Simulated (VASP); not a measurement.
# MnH2O2 (Cm) in VASP: notebook

The runs below take MnH2O2 through single point, with LDA+U.

Program: VASP 6.6.1. These are calculated values, not measurements. Logs are shortened: lines on timing, memory, paths and dates and some standing lists are left out, and cuts for length are marked.

**1. The cell of the first run**

The structure is monoclinic, space group Cm (No. 8). The conventional cell has a = 5.629 Å, b = 3.250 Å, c = 4.480 Å, α = 90.00°, β = 90.00°, γ = 90.00°. Mn (site symmetry m) has 6 O at 2.12 to 2.14 Å and 6 H at 2.74 Å within 2.8 Å. Within 1.3 Å of H (site symmetry m) lie 1 O at 0.99 Å. H (site symmetry m) has 1 O at 0.99 Å within 1.3 Å. O (site symmetry m) has 1 H at 0.99 Å within 1.3 Å. O (site symmetry m) has 1 H at 0.99 Å within 1.3 Å.

**2. Single point, LDA+U, collinear spin, ferromagnetic start**

The input, INCAR:

```
SYSTEM = MnH2O2
  ALGO = Normal
  EDIFF = 1E-6
  ENCUT = 520
  ISIF = 2
  ISMEAR = -1
  ISPIN = 2
  LASPH = .TRUE.
  LCHARG = .FALSE.
  LDAU = .TRUE.
  LDAUJ = 0.9 0 0
  LDAUL = 2 -1 -1
  LDAUPRINT = 1
  LDAUTYPE = 1
  LDAUU = 4.9 0 0
  LMAXMIX = 4
  LORBIT = 11
  LREAL = .FALSE.
  LWAVE = .FALSE.
  MAGMOM = 4 0 0 0 0
  NBANDS = 26
  NELM = 150
  PREC = Accurate
  SIGMA = 0.05
```

The input, KPOINTS:

```
k-points
0
G
  9 9 6
  0 0 0
```

The input, POSCAR:

```
MnH2O2
1.0
    3.2500000000      0.0000000000      0.0000000000
   -1.6250000000      2.8145825600      0.0000000000
    0.0000000000      0.0000000000      4.4800000000
Mn H O
1 2 2
Direct
    0.0000000000      0.0000000000      0.0000000000
    0.3333333333      0.6666666667      0.4460000000
    0.6666666667      0.3333333333      0.5540000000
    0.3333333333      0.6666666667      0.2260000000
    0.6684431290      0.3368862581      0.7740000000
```

Potentials or basis: VASP PAW LDA potentials, release 64 (Mn_pv, H, O).

Launch:

```
cat potpaw_LDA.64/Mn_pv/POTCAR potpaw_LDA.64/H/POTCAR potpaw_LDA.64/O/POTCAR > POTCAR
mpirun -np 1 vasp_std > vasp.out
```

OUTCAR:

```text
SYSTEM = MnH2O2
   EDIFF = 1E-6
   ENCUT = 520
   ISIF = 2
   ISMEAR = -1
   ISPIN = 2
   LASPH = .TRUE.
   LORBIT = 11
   LREAL = .FALSE.
   NELM = 150
   PREC = Accurate

 ion  position               nearest neighbor table
   1  0.000  0.000  0.000-   5 2.12   4 2.13   4 2.13   4 2.13   5 2.14   5 2.14
   2  0.333  0.667  0.446-   4 0.99
   3  0.667  0.333  0.554-   5 0.99
   4  0.333  0.667  0.226-   2 0.99   1 2.13   1 2.13   1 2.13
   5  0.668  0.337  0.774-   3 0.99   1 2.12   1 2.14   1 2.14

  LATTYP: Found a hexagonal cell.
 ALAT       =     3.2500000000
 C/A-ratio  =     1.3784615385

  Lattice vectors:

 A1 = (   3.2500000000,   0.0000000000,   0.0000000000)
 A2 = (  -1.6250000000,   2.8145825600,   0.0000000000)
 A3 = (   0.0000000000,   0.0000000000,   4.4800000000)

Analysis of symmetry for initial positions (statically):
=====================================================================
 Subroutine PRICEL returns:
 Original cell was already a primitive cell.

 Routine SETGRP: Setting up the symmetry group for a
 hexagonal supercell.

 Subroutine GETGRP returns: Found  2 space group operations
 (whereof  2 operations were pure point group operations)
 out of a pool of 24 trial point group operations.

The static configuration has the point symmetry C_1h.

Analysis of symmetry for dynamics (positions and initial velocities):
=====================================================================
 Subroutine PRICEL returns:
 Original cell was already a primitive cell.

 Routine SETGRP: Setting up the symmetry group for a
 hexagonal supercell.

 Subroutine GETGRP returns: Found  2 space group operations
 (whereof  2 operations were pure point group operations)
 out of a pool of 24 trial point group operations.

The dynamic configuration has the point symmetry C_1h.

Analysis of structural, dynamic, and magnetic symmetry:
=====================================================================
 Subroutine PRICEL returns:
 Original cell was already a primitive cell.

 Routine SETGRP: Setting up the symmetry group for a
 hexagonal supercell.

 Subroutine GETGRP returns: Found  2 space group operations
 (whereof  2 operations were pure point group operations)
 out of a pool of 24 trial point group operations.

The overall configuration has the point symmetry C_1h.

 Subroutine INISYM returns: Found  2 space group operations
 (whereof  2 operations are pure point group operations),
 and found     1 'primitive' translations

----------------------------------------------------------------------------------------

                                     Primitive cell

  volume of cell :      40.9803

  direct lattice vectors                    reciprocal lattice vectors
     3.250000000  0.000000000  0.000000000     0.307692308  0.177646237  0.000000000
    -1.625000000  2.814582560  0.000000000     0.000000000  0.355292474  0.000000000
     0.000000000  0.000000000  4.480000000     0.000000000  0.000000000  0.223214286

  length of vectors
     3.250000000  3.249999998  4.480000000     0.355292473  0.355292474  0.223214286

  position of ions in fractional coordinates (direct lattice)
     0.000000000  0.000000000  0.000000000
     0.333333333  0.666666667  0.446000000
     0.666666667  0.333333333  0.554000000
     0.333333333  0.666666667  0.226000000
     0.668443129  0.336886258  0.774000000

  ion indices of the primitive-cell ions
   primitive index   ion index
                 1           1
                 2           2
                 3           3
                 4           4
                 5           5

[... 83 lines left out ...]
   NUPDOWN=      -1.0000    fix difference up-down
   EMIN   =  10.00;   EMAX   =-10.00  energy-range for DOS
   EFERMI =   0.00;   METHOD = LEGACY
   ISMEAR =    -1;   SIGMA  =   0.05  broadening in eV -4-tet -1-fermi 0-gaus
   EFERMI_NEDOS =   21; number of points for ismear=-14 and -15
   IALGO  =     38    algorithm
   IMIX   =      4    mixing-type and parameters
     AMIX     =   0.40;   BMIX     =  1.00
     AMIX_MAG =   1.60;   BMIX_MAG =  1.00
  volume/ion in A,a.u.               =       8.20        55.31
  Fermi-wavevector in a.u.,A,eV,Ry     =   1.424528  2.691967 27.610027  2.029280
  Thomas-Fermi vector in A             =   2.545009
   LORBIT       =     11    0 simple, 1 ext, 2 COOP (PROOUT), +10 PAW based schemes
 LDA+U is selected, type is set to LDAUTYPE =  1
   angular momentum for each species LDAUL =     2   -1   -1
   U (eV)           for each species LDAUU =   4.9  0.0  0.0
   J (eV)           for each species LDAUJ =   0.9  0.0  0.0
   GGA     = CA    functional components
   LHFCALC =     F    Hartree Fock is set to
   AEXX    =    0.0000 exact exchange contribution
   IVDW    =     0    specifies the selected vdW correction
   LEPSILON=     F    determine dielectric tensor
   LRPA    =     F    only Hartree local field effects (RPA)
 spin polarized calculation
  energy-cutoff  :      520.00
  volume of cell :       40.98
 maximum number of plane-waves:      1122
   NGX = 13   NGY = 13   NGZ = 17

atom =   1  type =  1  l = 2

 onsite density matrix

spin component  1

  0.9587  0.0000  0.0000 -0.0228  0.0000
  0.0000  0.9655  0.0002  0.0000 -0.0230
  0.0000  0.0002  0.9308  0.0000 -0.0002
 -0.0228  0.0000  0.0000  0.9649  0.0000
  0.0000 -0.0230 -0.0002  0.0000  0.9586

spin component  2

  0.0475  0.0000  0.0000 -0.0351  0.0000
  0.0000  0.0625  0.0001  0.0000 -0.0356
  0.0000  0.0001  0.0099  0.0000 -0.0000
 -0.0351  0.0000  0.0000  0.0615  0.0000
  0.0000 -0.0356 -0.0000  0.0000  0.0475

 occupancies and eigenvectors

  o =  0.0099  v =  0.0000  0.0000  0.0000  0.0000  0.0000  0.0000 -0.0040  1.0000  0.0000 -0.0025      0.0000  0.0000  0.0000  0.0000  0.0000  0.0000  0.0000  0.0000  0.0000  0.0000
  o =  0.0187  v =  0.0000  0.0000  0.0000  0.0000  0.0000  0.0000  0.6300  0.0044  0.0000  0.7766      0.0000  0.0000  0.0000  0.0000  0.0000  0.0000  0.0000  0.0000  0.0000  0.0000
  o =  0.0187  v =  0.0000  0.0000  0.0000  0.0000  0.0000 -0.7728  0.0000  0.0000 -0.6346  0.0000      0.0000  0.0000  0.0000  0.0000  0.0000  0.0000  0.0000  0.0000  0.0000  0.0000
  o =  0.0903  v =  0.0000  0.0000  0.0000  0.0000  0.0000 -0.6346  0.0000  0.0000  0.7728  0.0000      0.0000  0.0000  0.0000  0.0000  0.0000  0.0000  0.0000  0.0000  0.0000  0.0000
  o =  0.0914  v =  0.0000  0.0000  0.0000  0.0000  0.0000  0.0000 -0.7766 -0.0015  0.0000  0.6300      0.0000  0.0000  0.0000  0.0000  0.0000  0.0000  0.0000  0.0000  0.0000  0.0000
  o =  0.9308  v =  0.0000 -0.0022  1.0000  0.0000  0.0042  0.0000  0.0000  0.0000  0.0000  0.0000      0.0000  0.0000  0.0000  0.0000  0.0000  0.0000  0.0000  0.0000  0.0000  0.0000
  o =  0.9388  v = -0.7530  0.0000  0.0000 -0.6580  0.0000  0.0000  0.0000  0.0000  0.0000  0.0000      0.0000  0.0000  0.0000  0.0000  0.0000  0.0000  0.0000  0.0000  0.0000  0.0000
  o =  0.9388  v =  0.0000 -0.6528  0.0017  0.0000 -0.7576  0.0000  0.0000  0.0000  0.0000  0.0000      0.0000  0.0000  0.0000  0.0000  0.0000  0.0000  0.0000  0.0000  0.0000  0.0000
  o =  0.9848  v = -0.6580  0.0000  0.0000  0.7530  0.0000  0.0000  0.0000  0.0000  0.0000  0.0000      0.0000  0.0000  0.0000  0.0000  0.0000  0.0000  0.0000  0.0000  0.0000  0.0000
  o =  0.9852  v =  0.0000  0.7576  0.0045  0.0000 -0.6528  0.0000  0.0000  0.0000  0.0000  0.0000      0.0000  0.0000  0.0000  0.0000  0.0000  0.0000  0.0000  0.0000  0.0000  0.0000

 number of electron      27.0000031 magnetization       5.0000122

 Free energy of the ion-electron system (eV)
  ---------------------------------------------------
  ext. energy  EPLUGINS =         0.00000000
  ---------------------------------------------------
  free energy    TOTEN  =       -32.35803072 eV

  energy without entropy =      -32.35803063  energy(sigma->0) =      -32.35803067

 E-fermi :   4.6145     XC(G=0): -11.0579

 val. band max:        3.9982718895   @ k =   0.0000   0.0000   0.5000
 cond. band min:       5.1308927625   @ k =   0.0000   0.0000   0.0000
 fundamental gap:      1.1326208730
 Fermi energy:         4.6144675063

 spin component 1

 k-point     1 :       0.0000    0.0000    0.0000
  band No.  band energies     occupation
      1     -44.7421      1.00000
      2     -44.6455      1.00000
      3     -44.6442      1.00000
      4     -16.7733      1.00000
      5     -15.2639      1.00000
      6      -5.7991      1.00000
[... 1337 lines left out ...]
     24      20.2996      0.00000
     25      22.5589      0.00000

 [... further k-points ...]

 [bands above 25 left out]

------------------------ aborting loop because EDIFF is reached ----------------------------------------

  FORCE on cell =-STRESS in cart. coord.  units (eV):
  Direction    XX          YY          ZZ          XY          YZ          ZX
  --------------------------------------------------------------------------------------
  -------------------------------------------------------------------------------------
  Total        1.0646674      1.1220116      0.8462921      0.0000000      0.0356553      0.0000000
  in kB       41.6245138     43.8664590     33.0868564      0.0000000      1.3939907      0.0000000
  external PRESSURE =      39.5259431 kB  Pullay stress =       0.0000000 kB

 VOLUME and BASIS-vectors are now :
 -----------------------------------------------------------------------------
  energy-cutoff  :      520.00
  volume of cell :       40.98
      direct lattice vectors                 reciprocal lattice vectors
     3.250000000  0.000000000  0.000000000     0.307692308  0.177646237  0.000000000
    -1.625000000  2.814582560  0.000000000     0.000000000  0.355292474  0.000000000
     0.000000000  0.000000000  4.480000000     0.000000000  0.000000000  0.223214286

 POSITION                                       TOTAL-FORCE (eV/Angst)
 -----------------------------------------------------------------------------------
      0.00000      0.00000      0.00000         0.000000      0.038565      0.000778
     -0.00000      1.87639      1.99808        -0.000000     -0.004162     -0.045464
      1.62500      0.93819      2.48192        -0.000000      0.007383      0.047683
     -0.00000      1.87639      1.01248        -0.000000      0.006739      0.800190
      1.62500      0.94819      3.46752         0.000000     -0.048526     -0.803187
 -----------------------------------------------------------------------------------
    total drift:                               -0.000000     -0.000429     -0.000018

  FREE ENERGIE OF THE ION-ELECTRON SYSTEM (eV)
  ---------------------------------------------------
  free  energy   TOTEN  =       -32.3580307156 eV

  energy  without entropy=      -32.3580306267  energy(sigma->0) =      -32.35803067

 total charge

# of ion       s       p       d       tot
------------------------------------------
    1        0.220   6.213   4.986  11.418
    2        0.592   0.121   0.000   0.713
    3        0.592   0.121   0.000   0.713
    4        1.546   3.561   0.000   5.107
    5        1.546   3.561   0.000   5.107
--------------------------------------------------
tot          4.497  13.577   4.986  23.059

 magnetization (x)

# of ion       s       p       d       tot
------------------------------------------
    1        0.022   0.022   4.540   4.584
    2        0.005   0.002   0.000   0.007
    3        0.005   0.002   0.000   0.007
    4        0.013   0.057   0.000   0.070
    5        0.013   0.057   0.000   0.070
--------------------------------------------------
tot          0.059   0.140   4.540   4.739
```

It took 2 min on 1 thread of Intel Xeon 8481C, shared host; peak memory 0.32 GiB.

Results:

```
Free energy                                           : -32.3580 eV
Pressure                                              : 4.0 GPa
Largest force                                         : 0.805 eV/Å
Band gap on the k mesh                                : 1.13 eV (least direct gap 1.34 eV)
Net moment                                            : 5.00 μB per cell
Site moments                                          : Mn +4.58; H +0.01; O +0.07 μB
Valence electrons inside the program's atomic spheres : Mn 11.42; H 0.71; O 5.11
```

Forces in eV/Å, atoms in the order of the input:
```
Mn   0.000  0.039  0.001
H    0.000 -0.004 -0.045
H    0.000  0.007  0.048
O    0.000  0.007  0.800
O    0.000 -0.049 -0.803
```

Levels at points of the mesh, in eV from the valence-band top:
Spin up:
```csv
k point,band 12,band 13,band 14,band 15,band 16,band 17,band 18,band 19,band 20,band 21
"(0.00, 0.00, 0.00)",-2.98,-2.97,-2.82,-0.23,-0.20,1.13,4.68,9.95,13.17,13.22
"(0.00, 0.00, 0.50)",-3.15,-3.15,-2.88,-0.02,0.00,3.04,5.19,9.25,10.17,13.20
```
Spin down:
| k point | band 8 | band 9 | band 10 | band 11 | band 12 | band 13 | band 14 | band 15 |
| --- | --- | --- | --- | --- | --- | --- | --- | --- |
| (0.00, 0.00, 0.00) | -4.16 | -4.15 | -2.76 | -2.74 | 1.50 | 4.06 | 4.07 | 4.17 |
| (0.00, 0.00, 0.50) | -3.98 | -3.97 | -2.99 | -2.98 | 3.40 | 3.56 | 3.98 | 3.99 |

Eigenvalues of the final occupation matrices:
```csv
site,spin,trace,eigenvalues
site 1 d,1,4.78,0.93 0.94 0.94 0.98 0.99
site 1 d,2,0.23,0.01 0.02 0.02 0.09 0.09
```

Caveat: the cell stands under pressure; a cell with one magnetic atom can't hold antiferromagnetic order, which such compounds often take.

**3. Single point, LDA+U, collinear spin, ferromagnetic start**

The input, INCAR:

```
SYSTEM = MnH2O2
ALGO = Normal
EDIFF = 1E-6
ENCUT = 520
GGA = CA
ISIF = 2
ISMEAR = -1
ISPIN = 2
LASPH = .TRUE.
LCHARG = .FALSE.
LDAU = .TRUE.
LDAUJ = 0.9 0 0
LDAUL = 2 -1 -1
LDAUPRINT = 1
LDAUTYPE = 1
LDAUU = 4.9 0 0
LMAXMIX = 4
LORBIT = 11
LREAL = .FALSE.
LWAVE = .FALSE.
MAGMOM = 4 0 0 0 0
NBANDS = 26
NELM = 150
PREC = Accurate
SIGMA = 0.05
```

KPOINTS is that of step 2.

Edit POSCAR of step 2 so:

```diff
@@ -12,2 +12,2 @@
     0.3333333333      0.6666666667      0.2260000000
-    0.6684431290      0.3368862581      0.7740000000
+    0.6702195914      0.3404391828      0.7740000000
```

Potentials or basis: VASP PAW LDA potentials, release 64 (Mn_pv, H, O).

Launch:

```
cat potpaw_LDA.64/Mn_pv/POTCAR potpaw_LDA.64/H/POTCAR potpaw_LDA.64/O/POTCAR > POTCAR
mpirun -np 1 vasp_std > vasp.out
```

Wall time 2.3 min (1 thread of Intel Xeon 8481C, shared host); peak memory 0.32 GiB.

The run converged. Its results:

| Property | Result |
| --- | --- |
| Free energy | -32.3573 eV |
| Pressure | 4.0 GPa |
| Largest force | 0.818 eV/Å |
| Band gap on the k mesh | 1.12 eV (least direct gap 1.32 eV) |
| Net moment | 5.00 μB per cell |
| Site moments | Mn +4.58; H +0.01; O +0.07 μB |
| Valence electrons inside the program's atomic spheres | Mn 11.42; H 0.71; O 5.11 |

Forces in eV/Å, atoms in the order of the input:
```
Mn   0.000  0.079  0.003
H    0.000 -0.008 -0.045
H    0.000  0.015  0.054
O    0.000  0.013  0.800
O    0.000 -0.099 -0.812
```

Stress tensor (GPa, compression positive):
```
4.06 0.00 0.00
0.00 4.51 0.28
0.00 0.28 3.29
```

Levels at points of the mesh, in eV from the valence-band top:
Spin up:
| k point | band 14 | band 15 | band 16 | band 17 | band 18 | band 19 |
| --- | --- | --- | --- | --- | --- | --- |
| (0.00, 0.00, 0.00) | -2.82 | -0.25 | -0.20 | 1.12 | 4.67 | 9.94 |
| (0.00, 0.00, 0.50) | -2.89 | -0.04 | 0.00 | 3.03 | 5.18 | 9.24 |
Spin down:
```tsv
k point	band 7	band 8	band 9	band 10	band 11	band 12	band 13	band 14	band 15	band 16
(0.00, 0.00, 0.00)	-5.67	-4.17	-4.16	-2.77	-2.74	1.49	4.05	4.07	4.16	5.16
(0.00, 0.00, 0.50)	-7.31	-3.99	-3.98	-3.00	-2.98	3.39	3.54	3.97	3.98	5.68
```

Eigenvalues of the final occupation matrices:
```tsv
site	spin	trace	eigenvalues
site 1 d	1	4.78	0.93 0.94 0.94 0.98 0.99
site 1 d	2	0.23	0.01 0.02 0.02 0.09 0.09
```

Caveat: the cell stands under pressure; a cell with one magnetic atom can't hold antiferromagnetic order, which such compounds often take. A k mesh can miss the band edges.
